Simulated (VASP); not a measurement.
Write the native input for VASP 6.6.1 that does the following.

| Item | Value |
| --- | --- |
| Task | single point |
| Functional | PBEsol |
| Dispersion | D4 |
| Potentials or basis | VASP PAW PBE potentials, release 64 (Al, Ru_pv) |
| Cutoff | 520 eV |
| k mesh | 16 × 16 × 16 |
| Occupations | gaussian, width 0.15 eV |
| Spin | no spin polarisation |
| Dipole correction | no |
| Further INCAR settings | ALGO = Fast; EDIFF = 1e-06; NBANDS = 16 |

The structure of AlRu lies in POSCAR:

```
AlRu
1.0
    3.1411800000      0.0000000000      0.0000000000
    0.0000000000      3.1411800000      0.0000000000
    0.0000000000      0.0000000000      2.8420200000
Al Ru
1 1
Direct
    0.0000000000      0.0000000000      0.0000000000
    0.5000000000      0.5000000000      0.5000000000
```

These files were run (other wordings do the same):

INCAR

```
PREC = Accurate
ENCUT = 520
EDIFF = 1E-6
ISMEAR = 0
SIGMA = 0.15
LREAL = False
LASPH = True
NELM = 80
ALGO = Fast
ISIF = 2
LWAVE = False
LCHARG = True
GGA = PS
IVDW = 13
LELF = True
LVHAR = True
NBANDS = 16
```

KPOINTS

```
Automatic mesh
0
Gamma
  16 16 16
```

Potentials or basis: VASP PAW PBE potentials, release 64 (Al, Ru_pv).

Launch:

```sh
$ cat potpaw_PBE.64/Al/POTCAR potpaw_PBE.64/Ru_pv/POTCAR > POTCAR
$ mpirun -np 1 vasp_std > vasp.out
```

It gave:

```json
{
 "Pressure": "-13.4 GPa",
 "Band gap on the k mesh": "zero (an odd number of electrons rules out a gap without spin polarisation)",
 "Dispersion energy per atom": "-0.263 eV"
}
```

Caveat: the stress differs along the axes, from -19 to -2 GPa; the PAW data sets were made with another functional, which shifts forces and pressure a little.

It took 96 s on 1 thread of Intel(R) Xeon(R) 6975P-C (Granite Rapids) (shared host), peak memory 0.28 GiB.
